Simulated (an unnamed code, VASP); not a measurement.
# Co: VASP beside the unnamed code

```
CELL_PARAMETERS angstrom
2.47056 0.00000 0.00000
-1.23528 2.13957 0.00000
0.00000 0.00000 8.08823
ATOMIC_POSITIONS crystal
Co 0.66667 0.33333 0.75000
Co 0.00000 0.00000 0.50000
Co 0.33333 0.66667 0.25000
Co 0.00000 0.00000 0.00000
```

Alike in both runs: task single point; functional revPBE; k mesh 12 × 12 × 4; occupations fermi-dirac, width 0.05 eV; collinear spin.

```csv
,VASP,unnamed code
version,VASP 6.6.1,unnamed code
potentials or method,"VASP PAW PBE potentials, release 64 (Co)",unnamed-code PAW
plane-wave cutoff (eV),520,420
valence electrons in the cell,36,68
```

|  | VASP | unnamed code | unnamed code less VASP |
| --- | --- | --- | --- |
| gap on the k mesh at the Fermi level (eV) | none | none | - |
| pressure (GPa) | 8.2 | 9.0 | +0.83 |
| traceless stress, the component that is largest in VASP (GPa) | -2.56 | -2.60 | -0.048 |
| net moment per atom (μB) | 1.65 | 1.66 | +0.011 |
| size of the moment on the site where the two differ most (μB) | 1.68 | 1.75 | +0.068 |

VASP's potentials were made for PBE, not for revPBE. Site moments also hang on the region over which each program counts them. A gap of «none» marks a metal or a gap that the smearing closes. VASP's potentials hold 36 valence electrons a cell and the unnamed code's 68, so a difference there can come from the potentials and not from the codes.

Cost of the runs:

- unnamed code: 19 s of wall time on 2 threads of an Arm Neoverse N1, started by `dft run input.yaml --threads 2 --pin off --max-ram 5120MiB --backend cpu --events-out ev --progress --plain --runs-dir out`.

Each time is that of a single run on a host shared with other jobs, which can slow it. A run may also have computed things that aren't shown. The unnamed code was a development build. These times show the scale of the cost.
